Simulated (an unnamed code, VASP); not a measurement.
One calculation of Sc, two programs

```xyz
2
Lattice="3.2698 0.0000 0.0151 0.0000 4.6117 0.0000 -0.0150 0.0000 3.2719" Properties=species:S:1:pos:R:3 pbc="T T T"
Sc    4.0760    3.4588    2.4728
Sc   -0.8212    1.1529    0.8142
```

Alike in both runs: task relaxation of cell and atoms; functional PBE; k mesh 14 × 10 × 14; occupations gaussian, width 0.1 eV; no spin polarisation.

```csv
,VASP,unnamed code
version,VASP 6.6.1,unnamed code
potentials or method,"VASP PAW PBE potentials, release 64 (Sc_sv)","scalar-relativistic, plane waves, PAW"
plane-wave cutoff (eV),600,420
valence electrons in the cell,22,22
```

VASP gave:

| Property | Result |
| --- | --- |
| gap on the k mesh at the Fermi level, each at its own relaxed structure (eV) | none |
| relaxed volume (Å³/atom) | 24.69 |
| relaxed length of the cell vector where the two differ most in proportion (Å) | 3.271 |

What did the unnamed code give for the same quantities?

gap on the k mesh at the Fermi level, each at its own relaxed structure (eV): none; relaxed volume (Å³/atom): 24.65; relaxed length of the cell vector where the two differ most in proportion (Å): 3.268.

A gap of «none» marks a metal or a gap that the smearing closes. The unnamed code's warnings: near symmetry operations not taken, structure snapped to symmetry.

How long it took:

|  | VASP | unnamed code |
| --- | --- | --- |
| wall time | not given | 50 s |
| run on | 1 core | 1 thread |
| processor | Intel Xeon 6975P-C (Granite Rapids) | not recorded |
| launch command | `mpirun -np 1 vasp_std > vasp.out` | `dft run input.yaml --threads 1 --pin off --max-ram 1331MiB --backend cpu --events-out ev --progress --plain --runs-dir out` |

Each time is that of a single run on a host shared with other jobs, which can slow it. The unnamed code's time covers its whole relaxation, of 3 steps. The unnamed code was a development build.
